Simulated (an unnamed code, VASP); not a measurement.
## C: VASP beside the unnamed code

Contents of INCAR:

```
SYSTEM = C
PREC = Accurate ; ENCUT = 600
EDIFF = 1E-6 ; ISMEAR = 1
SIGMA = 0.1 ; LREAL = .False.
LASPH = .True. ; NELM = 120
ALGO = Normal ; ISIF = 2
LWAVE = .False. ; LCHARG = .True.
GGA = PS ; LELF = .True.
LVHAR = .True. ; NBANDS = 16
GGA_COMPAT = .False.
```

File KPOINTS:

```
Automatic mesh
0
Gamma
  11 11 4
  0 0 0
```

Contents of POSCAR:

```
C
1.0
    2.4281275041      0.0000000000      0.0000000000
   -1.2140637520      2.1028174014      0.0000000000
    0.0000000000      0.0000000000      6.6748930172
C
4
Direct
    0.0000000000      0.0000000000      0.0000000000
    0.0000000000      0.0000000000      0.5000000000
    0.3333333333      0.6666666667      0.0050000000
    0.6666666667      0.3333333333      0.5050000000
```

Input for the unnamed code:

```yaml
crystal:
  lattice:
    - [2.42812750405415, 0.0, 0.0]
    - [-1.214063752027075, 2.1028174013652428, 0.0]
    - [0.0, 0.0, 6.674893017217682]
  atoms:
    - { symbol: C, position: [0.0, 0.0, 0.0] }
    - { symbol: C, position: [0.0, 0.0, 0.5] }
    - { symbol: C, position: [0.3333333333333333, 0.6666666666666666, 0.005] }
    - { symbol: C, position: [0.6666666666666666, 0.3333333333333333, 0.505] }
basis:
  ecutwfc: 462.593566181796
kpoints:
  mp_grid:
    grid: [11, 11, 4]
hamiltonian:
  xc: pbesol
  pseudopotentials:
    kind: paw
scf:
  occupations:
    method: methfessel_paxton
    width: 0.1
output:
  stress: true
```

Alike in both runs: task single point; functional PBEsol; k mesh 11 × 11 × 4; occupations methfessel-paxton of order 1, width 0.1 eV; no spin polarisation.

|  | VASP | unnamed code |
| --- | --- | --- |
| version | VASP 6.6.1 | unnamed code |
| potentials or method | VASP PAW PBE potentials, release 64 (C), cutoff 600 eV | plane waves, PAW |
| valence electrons in the cell | 16 | 16 |

|  | VASP | unnamed code | unnamed code less VASP |
| --- | --- | --- | --- |
| pressure (GPa) | 11.8 | 11.5 | -0.26 |
| traceless stress, the component that is largest in VASP (GPa) | -10.89 | -10.28 | +0.612 |

VASP's potentials were made for PBE, not for PBEsol. The unnamed code's warnings: structure snapped to symmetry.
